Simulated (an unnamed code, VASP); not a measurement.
# One calculation of GaC18, two programs

```
C Ga
1.0
     7.39800    0.00000    0.00000
    -3.69900    6.40686    0.00000
     0.00000    0.00000   11.00000
C Ga
18 1
Cartesian
  0.0000 0.0000 1.0000
  1.2330 0.7119 1.0000
  -1.2330 2.1356 1.0000
  0.0000 2.8475 1.0000
  -2.4660 4.2712 1.0000
  -1.2330 4.9831 1.0000
  2.4660 0.0000 1.0000
  3.6990 0.7119 1.0000
  1.2330 2.1356 1.0000
  2.4660 2.8475 1.0000
  0.0000 4.2712 1.0000
  1.2330 4.9831 1.0000
  4.9320 0.0000 1.0000
  6.1650 0.7119 1.0000
  3.6990 2.1356 1.0000
  4.9320 2.8475 1.0000
  2.4660 4.2712 1.0000
  3.6990 4.9831 1.0000
  1.2207 2.6620 2.9700
```

Alike in both runs: task relaxation of the atoms; functional PBE; k mesh 2 × 2 × 1; occupations gaussian, width 0.05 eV; collinear spin.

|  | VASP | unnamed code |
| --- | --- | --- |
| version | VASP 6.6.1 | unnamed code |
| potentials or method | VASP PAW PBE potentials, release 64 (C, Ga_d) | scalar-relativistic, plane waves, PAW |
| plane-wave cutoff (eV) | 520 | 420 |
| valence electrons in the cell | 85 | 85 |

```csv
,VASP,unnamed code,unnamed code less VASP
net moment per atom (μB),0.00,0.00,0.000
```

The unnamed code's warnings: filled band counts differ across k points, seeded moment not kept, xc potential rough in thin density.

The k mesh is coarse, so the values compare programs but aren't converged.

Cost of the runs:

|  | VASP | unnamed code |
| --- | --- | --- |
| wall time | not given | 80 s |
| run on | 4 cores (one MPI rank each) | 2 threads |
| processor | Intel Xeon Platinum 8488C (Sapphire Rapids) | Intel Xeon Platinum 8581C (Emerald Rapids) |
| launch command | `mpirun -np 4 vasp_std > vasp.out` | `dft run input.yaml --threads 2 --pin off --max-ram 5120MiB --backend cpu --events-out ev --progress --plain --runs-dir out` |

Each time is that of a single run on a host shared with other jobs, which can slow it. The unnamed code's time covers its whole relaxation, of 9 steps. The unnamed code was a development build. These times show the scale of the cost.
